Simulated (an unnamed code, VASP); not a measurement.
**CO2: VASP beside the unnamed code**

INCAR

```
PREC = Accurate ; ENCUT = 520
EDIFF = 1E-6 ; ISMEAR = 0
SIGMA = 0.05 ; LREAL = False
LASPH = True ; NELM = 80
ALGO = Normal ; ISIF = 2
LWAVE = False ; LCHARG = False
GGA = PE ; NBANDS = 44
```

Contents of KPOINTS:

```
Automatic mesh
0
Gamma
  4 4 4
```

The input POSCAR:

```
CO2
1.0
    6.3352512761      0.0000000000      0.0000000000
    0.0000000000      6.3352512761      0.0000000000
    0.0000000000      0.0000000000      5.8930507370
C O
4 8
Direct
    0.0000000000      0.0000000000      0.0000000000
    0.5000000000      0.0000000000      0.5000000000
    0.5000000000      0.5000000000      0.0000000000
    0.0000000000      0.5000000000      0.5000000000
    0.1114834447      0.1114834447      0.1114834447
    0.3885165553      0.8885165553      0.6114834447
    0.6114834447      0.3885165553      0.8885165553
    0.8885165553      0.6114834447      0.3885165553
    0.8885165553      0.8885165553      0.8885165553
    0.6114834447      0.1114834447      0.3885165553
    0.3885165553      0.6114834447      0.1114834447
    0.1114834447      0.3885165553      0.6114834447
```

Input for the unnamed code:

```yaml
crystal:
  lattice:
    - [6.3352512761, 0.0, 0.0]
    - [0.0, 6.3352512761, 0.0]
    - [0.0, 0.0, 5.893050737]
  atoms:
    - { symbol: C, position: [0.0, 0.0, 0.0] }
    - { symbol: C, position: [0.5, 0.0, 0.5] }
    - { symbol: C, position: [0.5, 0.5, 0.0] }
    - { symbol: C, position: [0.0, 0.5, 0.5] }
    - { symbol: O, position: [0.1114834447, 0.1114834447, 0.1114834447] }
    - { symbol: O, position: [0.3885165553, 0.8885165553, 0.6114834447] }
    - { symbol: O, position: [0.6114834447, 0.3885165553, 0.8885165553] }
    - { symbol: O, position: [0.8885165553, 0.6114834447, 0.3885165553] }
    - { symbol: O, position: [0.8885165553, 0.8885165553, 0.8885165553] }
    - { symbol: O, position: [0.6114834447, 0.1114834447, 0.3885165553] }
    - { symbol: O, position: [0.3885165553, 0.6114834447, 0.1114834447] }
    - { symbol: O, position: [0.1114834447, 0.3885165553, 0.6114834447] }
basis:
  ecutwfc: 520.0
kpoints:
  mp_grid: { grid: [4, 4, 4] }
hamiltonian:
  xc: pbe
scf:
  occupations: { method: gaussian, width: 0.05 }
output:
  forces: true
  stress: true
  eigenvalues: true
```

Alike in both runs: task single point; functional PBE; k mesh 4 × 4 × 4; occupations gaussian, width 0.05 eV; no spin polarisation.

```csv
,VASP,unnamed code
version,VASP 6.6.1,unnamed code
potentials or method,"VASP PAW PBE potentials, release 64 (C, O)","scalar-relativistic, plane waves, PAW"
plane-wave cutoff (eV),520,520
valence electrons in the cell,64,64
```

|  | VASP | unnamed code | unnamed code less VASP |
| --- | --- | --- | --- |
| gap on the k mesh at the Fermi level (eV) | 6.37 | 6.39 | +0.017 |
| least direct gap on the mesh (eV) | 6.37 | 6.39 | +0.017 |
| pressure (GPa) | -4.3 | -5.2 | -0.95 |
| traceless stress, the component that is largest in VASP (GPa) | 0.50 | 0.60 | +0.103 |
| rms of the force components (eV/Å) | 0.880 | 1.129 | +0.2492 |

Atom by atom the forces differ by 0.249 eV/Å (rms over components).

Noted on VASP's run: the standard files for N, O and F lose accuracy on very short bonds.

Time and hardware:

- unnamed code: 5.5 s of wall time on 2 threads of an Intel Xeon 6975P-C (Granite Rapids), started by `dft run input.yaml --threads 2 --pin off --max-ram 4096MiB --backend cpu --events-out ev --progress --plain --runs-dir out`.

Each time is that of a single run on a host shared with other jobs, which can slow it. A time includes anything else that the run computed. The unnamed code was a development build.
